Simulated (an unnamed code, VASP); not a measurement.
## Two plane-wave programs on ZnSe

```xyz
2
Lattice="0.0000 2.8250 2.8250 2.8250 0.0000 2.8250 2.8250 2.8250 0.0000" Properties=species:S:1:pos:R:3 pbc="T T T"
Zn    0.0000    0.0000    0.0000
Se    1.4125    1.4125    1.4125
```

Alike in both runs: task relaxation of cell and atoms; functional LDA; k mesh 8 × 8 × 8; occupations gaussian, width 0.02 eV; no spin polarisation.

```csv
,VASP,unnamed code
version,VASP 6.6.1,unnamed code
potentials or method,"VASP PAW LDA potentials, release 64 (Zn, Se), cutoff 500 eV","scalar-relativistic, plane waves, PAW"
valence electrons in the cell,18,28
```

The unnamed code gave:

* gap on the k mesh at the Fermi level, each at its own relaxed structure (eV): 1.25
* relaxed volume (Å³/atom): 21.57
* relaxed cell length with the largest relative difference (Å): 3.937

Problem. What did VASP give for the same quantities?

Solution. gap on the k mesh at the Fermi level, each at its own relaxed structure (eV): 1.27; relaxed volume (Å³/atom): 21.68; relaxed cell length with the largest relative difference (Å): 3.944.

LDA's correlation is that of Perdew and Zunger in VASP and of Perdew and Wang (1992) in the unnamed code. VASP's potentials hold 18 valence electrons a cell and the unnamed code's 28, so a difference there can come from the potentials and not from the codes.

Run times:

- unnamed code: 6.2 s of wall time on 4 threads of an Intel Xeon Platinum 8259CL (Skylake/Cascade Lake), started by `dft run input.yaml --threads 4 --pin off --max-ram 10240MiB --backend cpu --events-out ev --progress --plain --runs-dir out`.

Each run was timed once on a shared host, so it is rough. The unnamed code's time covers its whole relaxation, of 5 steps. The unnamed code was a development build.
